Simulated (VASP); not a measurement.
The system is SnO3.

```xyz
4
Lattice="-2.5107 2.5107 2.5107 2.5107 -2.5107 2.5107 2.5107 2.5107 -2.5107" Properties=species:S:1:pos:R:3 pbc="T T T"
Sn    0.0000    0.0000    0.0000
O     2.5107    0.0000    0.0000
O     0.0000    2.5107    0.0000
O     0.0000    0.0000    2.5107
```

The cell was generated, and may not be a known phase.

```yaml
Program: VASP 6.6.1
Task: relaxation of cell and atoms
Functional: PBE
Potentials_or_basis: VASP PAW PBE potentials, release 64 (Sn_d, O)
Cutoff: 600 eV
k_mesh: 6 × 6 × 6
Occupations: gaussian, width 0.2 eV
Spin: no spin polarisation
```

At the start: pressure -21.3 GPa; volume 15.83 Å³/atom.

Problem. How do energy, volume and symmetry change on relaxing?

Solution. Over 3 steps the energy falls by 494.1 meV/atom and the volume is 10.85 Å³/atom (-31.5 %); space group Im-3m (No. 229, to 0.1 Å) before and after.

Step by step:
| step | energy change (eV) | largest force (eV/Å) | pressure (GPa) | volume (Å³) |
| --- | --- | --- | --- | --- |
| 1 | 0.0000 | 0.0000 | -21.26 | 63.30 |
| 2 | -1.9098 | 0.0000 | -7.66 | 45.95 |
| 3 | -1.9765 | 0.0000 | -0.24 | 43.39 |

Final structure:
```
Sn O
1.0
    -2.21367    2.21367    2.21367
     2.21367   -2.21367    2.21367
     2.21367    2.21367   -2.21367
Sn O
1 3
Direct
  0.00000 0.00000 0.00000
  0.00000 0.50000 0.50000
  0.50000 0.00000 0.50000
  0.50000 0.50000 0.00000
```

Caveat: the volume moved by over 15 % at a fixed basis, so the end points are rough.

The PBE cell relaxation behind this (4 atoms in its input) took 53 s (wall time) on one MPI rank of Intel Xeon (Emerald Rapids). Launch command: `mpirun -np 1 vasp_std > vasp.out`. The host was shared with other jobs, which can slow a run.
